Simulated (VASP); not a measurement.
Input of a VASP 6.6.1 run:

Contents of INCAR:

```
PREC = Accurate
ENCUT = 500
EDIFF = 1E-6
ISMEAR = 0
SIGMA = 0.2
LREAL = F
LASPH = T
NELM = 120
ALGO = Normal
ISIF = 2
LWAVE = F
LCHARG = T
GGA = PE
LELF = T
LVHAR = T
NBANDS = 20
GGA_COMPAT = F
```

The input KPOINTS:

```
regular mesh
0
Gamma
  5 5 2
```

The input POSCAR:

```
Si2Sb2Te
1.0
    3.9175358973      0.0000000000      0.0000000000
   -1.9587679487      3.3926856073      0.0000000000
    0.0000000000      0.0000000000     10.4656931139
Si Sb Te
2 2 1
Direct
    0.3333333333      0.6666666667      0.4645345608
    0.6666666667      0.3333333333      0.5354654392
    0.3333333333      0.6666666667      0.2074146034
    0.6666666667      0.3333333333      0.7925853966
    0.0000000000      0.0000000000      0.0000000000
```

Potentials or basis: VASP PAW PBE potentials, release 64 (Si, Sb, Te).

Launch:

```console
$ cat potpaw_PBE.64/Si/POTCAR potpaw_PBE.64/Sb/POTCAR potpaw_PBE.64/Te/POTCAR > POTCAR
$ mpirun -np 1 vasp_std > vasp.out
```

Task: What does it give for the pressure?

Result: -0.5 GPa.

Task: Estimate the largest force.

Result: 0.021 eV/Å.

Task: What does it give for the band gap on the k mesh?

Result: Zero (bands 12 and 13 overlap by 2.22 eV).

Forces in eV/Å, atoms in the order of the input:
```
Si   0.000  0.000  0.006
Si   0.000  0.000 -0.006
Sb   0.000  0.000 -0.021
Sb   0.000  0.000  0.021
Te   0.000  0.000  0.000
```

Caveat: the k points lie up to 0.37 Å⁻¹ apart, too coarse for converged energies and pressures of a metal; spin-orbit coupling is left out, which moves the levels of the heavy elements.

Time and hardware: the PBE single point behind this (5 atoms in its input) took 38 s of wall time on one MPI rank of Intel Xeon 8481C. The host was shared with other jobs.
